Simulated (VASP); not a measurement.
## Ca3H4: single point with PBE

Ca3H4:

```xyz
7
Lattice="-3.0506 3.0506 3.0506 3.0506 -3.0506 3.0506 3.0506 3.0506 -3.0506" Properties=species:S:1:pos:R:3 pbc="T T T"
Ca    3.0506    0.0000    0.0000
Ca    0.0000    3.0506    0.0000
Ca    0.0000    0.0000    3.0506
H     1.5253    1.5253    1.5253
H     1.5253    1.5253   -1.5253
H     1.5253   -1.5253    1.5253
H    -1.5253    1.5253    1.5253
```

The cell was generated, and may not be a known phase.

```yaml
Program: VASP 6.6.1
Task: single point
Functional: PBE
Potentials_or_basis: VASP PAW PBE potentials, release 64 (Ca_sv, H)
Cutoff: 520 eV
k_mesh: 4 × 4 × 4
Occupations: gaussian, width 0.1 eV
Spin: no spin polarisation
Dipole_correction: no
Further_INCAR_settings: ALGO = Fast; EDIFF = 1e-06; NBANDS = 26
```

```yaml
Pressure: -1.0 GPa
Band_gap_on_the_k_mesh: zero (bands 17 and 18 overlap by 2.71 eV)
```

Levels at points of the mesh, in eV from the Fermi level:
| k point | band 13 | band 14 | band 15 | band 16 | band 17 | band 18 | band 19 | band 20 | band 21 | band 22 |
| --- | --- | --- | --- | --- | --- | --- | --- | --- | --- | --- |
| (0.00, 0.00, 0.00) | -7.28 | -4.60 | -4.60 | -4.60 | 0.06 | 0.06 | 0.82 | 2.97 | 2.97 | 2.97 |
| (0.50, 0.00, 0.00) | -5.75 | -5.47 | -4.47 | -4.05 | -0.03 | 0.44 | 0.70 | 0.78 | 1.44 | 1.51 |
| (0.50, 0.50, 0.50) | -4.77 | -4.77 | -4.77 | -2.25 | -1.61 | -1.61 | -1.06 | 0.02 | 0.02 | 0.02 |

Wall time 46 s on 1 thread of Oxide Virtual Turin-like Processor (shared host), peak memory 0.2 GiB.

Caveat: the k points lie up to 0.36 Å⁻¹ apart, too coarse for converged energies and pressures of a metal.
